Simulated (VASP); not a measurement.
A run of VASP 6.6.1 is set up as follows.

POSCAR

```
OsO3
1.0
    2.1376889248     -4.0820826666      0.0000003345
    0.0000000000      2.6007692673     -3.8038286048
    2.8841563541      4.1111331864      0.0198622059
Os O
2 6
Direct
    0.0916789792      0.9083210208      0.2750369375
    0.5916789792      0.4083210208      0.7750369375
    0.3344768138     -0.0016475574      0.0133210208
    0.0016475574      0.3228033503      0.0133210208
    0.6771966497      0.6655231862      0.0133210208
    0.1771966497      0.4983524426      0.5133210208
    0.8344768138      0.8228033503      0.5133210208
    0.5016475574      0.1655231862      0.5133210208
```

The input INCAR.step1:

```
SYSTEM = OsO3
PREC     = Accurate       ! precision mode
ENCUT    = 520            ! plane-wave cutoff, eV
ISMEAR   = 1              ! smearing method
SIGMA    = 0.0126         ! smearing width, eV
LREAL    = .False.        ! projectors in reciprocal space
LASPH    = .True.         ! aspherical terms in the spheres
NELM     = 100            ! most SCF steps
NBANDS   = 36             ! bands
GGA      = PE             ! functional
ALGO     = Normal         ! electronic algorithm
EDIFF    = 1E-4           ! SCF threshold, eV
LWAVE    = .True.         ! write WAVECAR
LCHARG   = .False.        ! write CHGCAR
```

The input INCAR.step2:

```
SYSTEM = OsO3
PREC     = Accurate       ! precision mode
ENCUT    = 520            ! plane-wave cutoff, eV
EDIFF    = 1E-6           ! SCF threshold, eV
ISMEAR   = 1              ! smearing method
SIGMA    = 0.0126         ! smearing width, eV
LREAL    = .False.        ! projectors in reciprocal space
LASPH    = .True.         ! aspherical terms in the spheres
NELM     = 100            ! most SCF steps
ALGO     = Normal         ! electronic algorithm
ISIF     = 2              ! what is computed and relaxed
LWAVE    = .False.        ! write WAVECAR
LCHARG   = .False.        ! write CHGCAR
METAGGA  = R2SCAN         ! meta-GGA
LMIXTAU  = .True.       
NBANDS   = 36             ! bands
ISTART   = 1
```

The input KPOINTS:

```
Automatic mesh
0
Gamma
  5 5 5
  0 0 0
```

Potentials or basis: VASP PAW PBE potentials, release 64 (Os, O).

Run with:

```bash
$ cat potpaw_PBE.64/Os/POTCAR potpaw_PBE.64/O/POTCAR > POTCAR
$ cp INCAR.step1 INCAR
$ mpirun -np 1 vasp_std > vasp.out
$ cp INCAR.step2 INCAR
$ mpirun -np 1 vasp_std > vasp.out
```

Question: Estimate the band gap on the k mesh.

Answer: Zero (bands 26 and 27 overlap by 1.97 eV).

Question: Estimate the largest force.

Answer: 0.301 eV/Å.

Stress tensor (GPa, compression positive):
```
24.99 -0.14 -0.10
-0.14 25.18 -0.05
-0.10 -0.05 25.22
```

Caveat: the cell stands under pressure; the PAW data sets were made with another functional, which shifts forces and pressure a little; spin-orbit coupling is left out, which moves the levels of the heavy elements.

Run time: the r2SCAN single point behind this (8 atoms in its input) took 5.4 min of wall time on one MPI rank of AMD EPYC 7R43 (Zen 3). The host was shared with other jobs, which can slow a run.
